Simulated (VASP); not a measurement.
Input of a VASP 6.6.1 run:

File POSCAR:

```
GeSO
1.0
    3.1581354640      0.0000000000      0.0000000000
   -1.5790677320      2.7350255404      0.0000000000
    0.0000000000      0.0000000000     28.6526853976
Ge O S
1 1 1
Direct
    0.0000000000      0.0000000000      0.3200238476
    0.3333333333      0.6666666667      0.3516694159
    0.6666666667      0.3333333333      0.2706267887
```

File INCAR.step1:

```
SYSTEM = GeSO
PREC = Accurate
ENCUT = 520
ISMEAR = -1
SIGMA = 0.02
LREAL = .FALSE.
LASPH = .TRUE.
NELM = 100
LDIPOL = .TRUE.
IDIPOL = 3
DIPOL = 0.5 0.5 0.314
NBANDS = 20
GGA = PE
ALGO = Normal
EDIFF = 1E-4
LWAVE = .TRUE.
LCHARG = .FALSE.
```

The input INCAR.step2:

```
SYSTEM = GeSO
PREC = Accurate
ENCUT = 520
EDIFF = 1E-6
ISMEAR = -1
SIGMA = 0.02
LREAL = .FALSE.
LASPH = .TRUE.
NELM = 100
ALGO = Normal
ISIF = 2
LWAVE = .FALSE.
LCHARG = .FALSE.
LDIPOL = .TRUE.
IDIPOL = 3
DIPOL = 0.5 0.5 0.314
METAGGA = R2SCAN
LMIXTAU = .TRUE.
NBANDS = 20
ISTART = 1
```

Contents of KPOINTS:

```
Automatic mesh
0
G
  12 12 1
  0 0 0
```

Potentials or basis: VASP PAW PBE potentials, release 64 (Ge_d, O, S).

The run is started by

```sh
$ cat potpaw_PBE.64/Ge_d/POTCAR potpaw_PBE.64/O/POTCAR potpaw_PBE.64/S/POTCAR > POTCAR
$ cp INCAR.step1 INCAR
$ mpirun -np 1 vasp_std > vasp.out
$ cp INCAR.step2 INCAR
$ mpirun -np 1 vasp_std > vasp.out
```

Q: Estimate the band gap on the k mesh.

A: 1.03 eV.

Q: Estimate the largest force.

A: 0.038 eV/Å.

Forces on the atoms (eV/Å):
```
Ge   0.000  0.000 -0.038
O    0.000  0.000  0.034
S    0.000  0.000  0.004
```

Caveat: the PAW data sets were made with another functional, which shifts forces and pressure a little.

Run time: the r2SCAN single point behind this (3 atoms in its input) took 10 min of wall time on one MPI rank of Intel Xeon Platinum 8259CL (Skylake/Cascade Lake). The host was shared with other jobs, which can slow a run.
